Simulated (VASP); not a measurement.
# SiO2 in VASP: notebook, part 3 of 3

VASP 6.6.1.

### 5 Single point, PBE+D3(BJ) (biaxial strain -0.020, then relaxed in part)

INCAR reads:

```
PREC     = Accurate       # precision mode
ENCUT    = 520            # plane-wave cutoff, eV
EDIFF    = 1E-6           # SCF threshold, eV
ISMEAR   = 0              # smearing method
SIGMA    = 0.02           # smearing width, eV
LREAL    = F              # projectors in reciprocal space
LASPH    = T              # aspherical terms in the spheres
NELM     = 120            # most SCF steps
ALGO     = Normal         # electronic algorithm
ISIF     = 2              # what is computed and relaxed
LWAVE    = F              # write WAVECAR
LCHARG   = F              # write CHGCAR
LDIPOL   = T            
IDIPOL   = 3            
DIPOL    = 0.5 0.5 0.500
GGA      = PE             # functional
IVDW     = 12             # dispersion correction
NBANDS   = 15             # bands
GGA_COMPAT= F            
NELMDL   = -8
```

KPOINTS reads:

```
regular mesh
0
Gamma
  12 12 1
```

POSCAR reads:

```
SiO2
1.0
    2.5626860014      0.0000000000      0.0000000000
   -1.2813430007      2.2193511791      0.0000000000
    0.0000000000      0.0000000000     32.0000000000
Si O
1 2
Direct
    0.0000000000      0.0000000000      0.5000000000
    0.3333333333      0.6666666667      0.5339383854
    0.3333333333      0.6666666667      0.4660616146
```

Potentials or basis: VASP PAW PBE potentials, release 64 (Si, O).

Run with:

```sh
$ cat potpaw_PBE.64/Si/POTCAR potpaw_PBE.64/O/POTCAR > POTCAR
$ mpirun -np 1 vasp_std > vasp.out
```

OUTCAR:

```text
PREC = Accurate
   ENCUT = 520
   EDIFF = 1E-6
   ISMEAR = 0
   LREAL = F
   LASPH = T
   NELM = 120
   ISIF = 2
   GGA = PE
   IVDW = 12
   NELMDL = -8
 IVDW          = 12

 ion  position               nearest neighbor table
   1  0.000  0.000  0.500-   2 1.84   3 1.84   2 1.84   3 1.84   2 1.84   3 1.84
   2  0.333  0.667  0.534-   1 1.84   1 1.84   1 1.84
   3  0.333  0.667  0.466-   1 1.84   1 1.84   1 1.84

  LATTYP: Found a hexagonal cell.
 ALAT       =     2.5626860014
 C/A-ratio  =    12.4868985051

  Lattice vectors:

 A1 = (   2.5626860014,   0.0000000000,   0.0000000000)
 A2 = (  -1.2813430007,   2.2193511791,   0.0000000000)
 A3 = (   0.0000000000,   0.0000000000,  32.0000000000)

Analysis of symmetry for initial positions (statically):
=====================================================================
 Subroutine PRICEL returns:
 Original cell was already a primitive cell.

 Routine SETGRP: Setting up the symmetry group for a
 hexagonal supercell.

 Subroutine GETGRP returns: Found 12 space group operations
 (whereof 12 operations were pure point group operations)
 out of a pool of 24 trial point group operations.

The static configuration has the point symmetry D_3h.

Analysis of symmetry for dynamics (positions and initial velocities):
=====================================================================
 Subroutine PRICEL returns:
 Original cell was already a primitive cell.

 Routine SETGRP: Setting up the symmetry group for a
 hexagonal supercell.

 Subroutine GETGRP returns: Found 12 space group operations
 (whereof 12 operations were pure point group operations)
 out of a pool of 24 trial point group operations.

The dynamic configuration has the point symmetry D_3h.

 Subroutine INISYM returns: Found 12 space group operations
 (whereof 12 operations are pure point group operations),
 and found     1 'primitive' translations

----------------------------------------------------------------------------------------

[... 132 lines left out ...]

 Free energy of the ion-electron system (eV)
  ---------------------------------------------------
  ext. energy  EPLUGINS =         0.00000000
  ---------------------------------------------------
  free energy    TOTEN  =       -20.41625814 eV

  energy without entropy =      -20.41625814  energy(sigma->0) =      -20.41625814

 E-fermi :  -6.6367     XC(G=0):  -1.9729

 val. band max:       -6.7378606317   @ k =   0.3333   0.3333   0.0000
 cond. band min:      -2.8342300275   @ k =   0.0000   0.0000   0.0000
 fundamental gap:      3.9036306042
 Fermi energy:        -6.6366609909

 k-point     1 :       0.0000    0.0000    0.0000
  band No.  band energies     occupation
      1     -28.7576      2.00000
      2     -25.4354      2.00000
      3     -13.4008      2.00000
      4      -8.5665      2.00000
      5      -8.5665      2.00000
      6      -8.0334      2.00000
      7      -7.2054      2.00000
      8      -7.2054      2.00000
      9      -2.8342      0.00000
     10       1.7261      0.00000
     11       1.8382      0.00000
     12       2.1616      0.00000
     13       2.3296      0.00000
     14       2.7579      0.00000
[... 311 lines left out ...]
      2     -23.3218      2.00000
      3     -14.6101      2.00000
      4     -14.5192      2.00000
      5     -11.7682      2.00000
      6     -10.9882      2.00000
      7     -10.7871      2.00000
      8      -6.7379      2.00000
      9      -1.1490      0.00000
     10       1.6202      0.00000
     11       7.2864      0.00000
     12       7.8654      0.00000
     13       8.8765      0.00000
     14       9.7745      0.00000
     15      10.5161      0.00000

------------------------ aborting loop because EDIFF is reached ----------------------------------------

 vacuum level on the upper side and lower side of the slab       (xc-potential included)        -0.013        -0.013

 Edisp (eV)   -0.42078

 E8    (eV) :    -0.1544

  FORCE on cell =-STRESS in cart. coord.  units (eV):
  Direction    XX          YY          ZZ          XY          YZ          ZX
  --------------------------------------------------------------------------------------
  -------------------------------------------------------------------------------------
  Total       2.69634     2.69634     0.03219     0.00000     0.00000    -0.00000
  in kB      23.73630    23.73630     0.28333     0.00000     0.00000    -0.00000
  external pressure =       15.92 kB  Pullay stress =        0.00 kB

 VOLUME and BASIS-vectors are now :
 -----------------------------------------------------------------------------
  energy-cutoff  :      520.00
  volume of cell :      182.00
      direct lattice vectors                 reciprocal lattice vectors
     2.562686001  0.000000000  0.000000000     0.390215578  0.225291069  0.000000000
    -1.281343001  2.219351179  0.000000000     0.000000000  0.450582138  0.000000000
     0.000000000  0.000000000 32.000000000     0.000000000  0.000000000  0.031250000

 POSITION                                       TOTAL-FORCE (eV/Angst)
 -----------------------------------------------------------------------------------
      0.00000      0.00000     16.00000         0.000000      0.000000     -0.000000
     -0.00000      1.47957     17.08603         0.000000      0.000000      0.040989
     -0.00000      1.47957     14.91397        -0.000000      0.000000     -0.040989
 -----------------------------------------------------------------------------------
    total drift:                                0.000001     -0.000001     -0.000000

  FREE ENERGIE OF THE ION-ELECTRON SYSTEM (eV)
  ---------------------------------------------------
  free  energy   TOTEN  =       -20.8370403955 eV

  energy  without entropy=      -20.8370403955  energy(sigma->0) =      -20.83704040

 vacuum level on the upper side and lower side of the slab         2.092         2.092
```

OSZICAR:

```text
N       E                     dE             d eps       ncg     rms          rms(c)
DAV:   1     0.148697661834E+03    0.14870E+03   -0.62493E+03   610   0.792E+02
DAV:   2    -0.694280304818E+01   -0.15564E+03   -0.13500E+03   987   0.186E+02
DAV:   3    -0.222842433873E+02   -0.15341E+02   -0.15222E+02   752   0.769E+01
[... 15 lines left out ...]
DAV:  19    -0.204162325499E+02   -0.35111E-04   -0.79708E-07   631   0.338E-03    0.570E-04
DAV:  20    -0.204162502319E+02   -0.17682E-04   -0.55187E-07   644   0.264E-03    0.830E-04
DAV:  21    -0.204162560130E+02   -0.57811E-05   -0.10668E-07   579   0.122E-03    0.215E-04
DAV:  22    -0.204162574839E+02   -0.14709E-05   -0.31572E-08   614   0.729E-04    0.109E-04
DAV:  23    -0.204162581400E+02   -0.65611E-06   -0.26174E-08   516   0.444E-04
   1 F= -.20837040E+02 E0= -.20837040E+02  d E =-.119042E-14
```

stdout:

```text
POSCAR found type information on POSCAR SiO
 POSCAR found :  2 types and       3 ions
 scaLAPACK will be used
 LDA part: xc-table for (Slater+PW92), standard interpolation
 POSCAR, INCAR and KPOINTS ok, starting setup
 FFT: planning ... GRIDC
 FFT: planning ... GRID_SOFT
 FFT: planning ... GRID
 WAVECAR not read
 entering main loop
```

It took 2.1 min on 1 thread of Intel Xeon 8259CL, shared host; peak memory 0.31 GiB.

Results:

```yaml
Free_energy: -20.8370 eV
Largest_force: 0.041 eV/Å
Band_gap_on_the_k_mesh: 3.90 eV (least direct gap 4.25 eV)
Dispersion_energy_per_atom: -0.140 eV
```

Forces on the atoms (eV/Å):
```
Si   0.000  0.000  0.000
O    0.000  0.000  0.041
O    0.000  0.000 -0.041
```

Levels at points of the mesh, in eV from the valence-band top:
| k point | band 6 | band 7 | band 8 | band 9 | band 10 | band 11 |
| --- | --- | --- | --- | --- | --- | --- |
| (0.00, 0.00, 0.00) | -1.30 | -0.47 | -0.47 | 3.90 | 8.46 | 8.58 |
| (0.50, 0.00, 0.00) | -3.38 | -1.69 | -0.15 | 4.10 | 7.26 | 12.04 |

Caveat: the cell differs from its parent crystal (biaxial strain -0.020, then relaxed in part).

### 6 Summary

```csv
cell,smearing,gap on the mesh (eV),largest force (eV/Å)
"a = 2.298, b = 2.298, c = 32.000 Å, angles 90.0, 90.0, 120.0°, 3 atoms",gaussian 0.1 eV,3.44,1.05
"a = 2.510, b = 2.510, c = 32.000 Å, angles 90.0, 90.0, 120.0°, 3 atoms",gaussian 0.02 eV,4.16,0.05
"a = 2.563, b = 2.563, c = 32.000 Å, angles 90.0, 90.0, 120.0°, 3 atoms",gaussian 0.02 eV,3.90,0.04
```

Alike in all rows: task single point; level PBE+D3(BJ); potentials or basis VASP PAW PBE potentials, release 64 (Si, O); no spin polarisation; k mesh 12 × 12 × 1; cutoff (eV) 520.

Total energies depend on the potentials used, so only differences within one code and one set of settings carry meaning.
